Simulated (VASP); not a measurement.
A run of VASP 6.6.1 is set up as follows.

The input INCAR:

```
SYSTEM = MgS
ALGO = Normal
EDIFF = 1E-6
ENCUT = 600
GGA = PE
GGA_COMPAT = .FALSE.
ISIF = 2
ISMEAR = 0
LASPH = .TRUE.
LCHARG = .TRUE.
LELF = .TRUE.
LREAL = .FALSE.
LVHAR = .TRUE.
LWAVE = .FALSE.
NBANDS = 16
NELM = 120
PREC = Accurate
SIGMA = 0.1
```

Contents of KPOINTS:

```
k-points
0
G
  6 6 4
  0 0 0
```

File POSCAR:

```
MgS
1.0
    3.7963811565      0.0000000000      0.0000000000
    0.0000000000      3.7963811565      0.0000000000
    0.0000000000      0.0000000000      5.1206676899
Mg S
2 2
Direct
    0.0000000000      0.0000000000      0.0000000000
    0.5000000000      0.5000000000      0.5000000000
    0.5000000000      0.5000000000      0.0000000000
    0.0000000000      0.0000000000      0.5000000000
```

Potentials or basis: VASP PAW PBE potentials, release 64 (Mg, S).

Launch:

```sh
$ cat potpaw_PBE.64/Mg/POTCAR potpaw_PBE.64/S/POTCAR > POTCAR
$ mpirun -np 1 vasp_std > vasp.out
```

(1) What does it give for the pressure?

(2) Estimate the band gap on the k mesh.

## Answers

(1) -2.1 GPa.

(2) 2.48 eV.

Cost: the PBE single point behind this (4 atoms in its input) took 41 s on one MPI rank of Intel Xeon 8481C. The host was shared, so the time is rough.
